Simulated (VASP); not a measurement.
Write the native input for VASP 6.6.1 that does the following.

* Task: single point
* Functional: PBE
* Potentials or basis: VASP PAW PBE potentials, release 64 (Nd, Be, F)
* Cutoff: 600 eV
* k mesh: 12 × 12 × 8
* Occupations: gaussian, width 0.1 eV
* Spin: no spin polarisation
* Dipole correction: no
* Further INCAR settings: ALGO = Normal; EDIFF = 1e-06; NBANDS = 23

The structure of NdBeF2 lies in POSCAR:

```
NdBeF2
1.0
    4.1808443051      0.0000000000      0.0000000000
   -2.0904221525      3.6207173775      0.0000000000
    0.0000000000      0.0000000000      6.1917686178
Nd Be F
1 1 2
Direct
    0.0000000000      0.0000000000      0.0000000000
    0.0000000000      0.0000000000      0.5000000000
    0.3333333333      0.6666666667      0.0000000000
    0.6666666667      0.3333333333      0.0000000000
```

The cell was generated, and may not be a known phase.

One way to write it, as run:

INCAR

```
PREC     = Accurate       # precision mode
ENCUT    = 600            # plane-wave cutoff, eV
EDIFF    = 1E-6           # SCF threshold, eV
ISMEAR   = 0              # smearing method
SIGMA    = 0.1            # smearing width, eV
LREAL    = False          # projectors in reciprocal space
LASPH    = True           # aspherical terms in the spheres
NELM     = 200            # most SCF steps
ALGO     = Normal         # electronic algorithm
ISIF     = 2              # what is computed and relaxed
LWAVE    = False          # write WAVECAR
LCHARG   = False          # write CHGCAR
GGA      = PE             # functional
NBANDS   = 23             # bands
GGA_COMPAT= False        
LMAXMIX  = 6              # l up to which the mixer works
```

KPOINTS

```
regular mesh
0
Gamma
  12 12 8
```

Potentials or basis: VASP PAW PBE potentials, release 64 (Nd, Be, F).

Launch:

```sh
$ cat potpaw_PBE.64/Nd/POTCAR potpaw_PBE.64/Be/POTCAR potpaw_PBE.64/F/POTCAR > POTCAR
$ mpirun -np 1 vasp_std > vasp.out
```

It gave:

| Property | Result |
| --- | --- |
| Pressure | -0.6 GPa |
| Band gap on the k mesh | zero (bands 15 and 16 overlap by 0.06 eV) |

Caveat: spin-orbit coupling is left out, which moves the levels of the heavy elements; the run has no spin polarisation; semilocal functionals describe open f shells poorly, which spoils levels, moments and volumes.

Wall time 5.2 min on 1 thread of Intel(R) Xeon(R) Platinum 8488C (Sapphire Rapids) (shared host), peak memory 0.44 GiB.
